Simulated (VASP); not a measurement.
Mg2BeS3:

```
Mg Be S
1.0
     4.78691    0.00000    0.00000
    -2.39345    4.14558    0.00000
     0.00000    0.00000    6.20142
Mg Be S
2 1 3
Direct
  0.33333 0.66667 0.00000
  0.66667 0.33333 0.00000
  0.00000 0.00000 0.50000
  0.62833 0.00000 0.50000
  0.00000 0.62833 0.50000
  0.37167 0.37167 0.50000
```

The cell was generated, and may not be a known phase.

```yaml
Program: VASP 6.6.1
Task: relaxation of cell and atoms
Functional: PBE
Potentials_or_basis: VASP PAW PBE potentials, release 64 (Mg, Be, S)
Cutoff: 600 eV
k_mesh: 3 × 3 × 2
Occupations: gaussian, width 0.15 eV
Spin: no spin polarisation
```

At the start: pressure 13.1 GPa; volume 20.51 Å³/atom.

How do energy, volume and symmetry change on relaxing?

Over 14 steps the energy falls by 1442.2 meV/atom and the volume is 19.04 Å³/atom (-7.2 %); space group P-62m (No. 189, to 0.1 Å) before and after.

The path:
```csv
step,energy change (eV),largest force (eV/Å),pressure (GPa),volume (Å³)
1,0.0000,3.1111,13.09,123.06
2,-1.9710,1.2903,-5.14,153.86
3,-2.0867,0.8386,-2.46,145.84
4,-2.6916,0.8561,-3.13,140.87
5,-4.5411,1.0584,-3.31,129.70
6,-8.0077,1.5980,8.00,102.18
7,-8.2254,1.2588,6.44,104.15
8,-8.2271,1.2097,6.26,104.44
9,-8.4781,0.8748,2.98,108.59
10,-8.6159,0.1528,-2.46,118.84
11,-8.6345,0.3182,-1.38,116.28
12,-8.6346,0.3381,-1.25,115.98
13,-8.6493,0.1810,-0.60,115.00
14,-8.6530,0.0459,-0.04,114.22
```

Final structure:
```
Mg Be S
1.0
     6.04631    0.00000    0.00000
    -3.02316    5.23626    0.00000
     0.00000    0.00000    3.60764
Mg Be S
2 1 3
Direct
  0.33333 0.66667 0.00000
  0.66667 0.33333 0.00000
  0.00000 0.00000 0.50000
  0.66410 0.00000 0.50000
  0.00000 0.66410 0.50000
  0.33590 0.33590 0.50000
```

Caveat: the k points lie up to 0.87 Å⁻¹ apart in the final cell, too coarse for converged energies, forces and pressures; a cell axis changed by over 15 % at a fixed basis, so the end point is rough; the relaxation stopped at a loose force limit of 0.08 eV/Å, so its end isn't a converged minimum.

Run time: the PBE cell relaxation behind this (6 atoms in its input) took 4.7 min of wall time on one MPI rank of AMD EPYC (Zen 3). Command: `mpirun -np 1 vasp_std > vasp.out`. The host was shared with other jobs, which can slow a run.
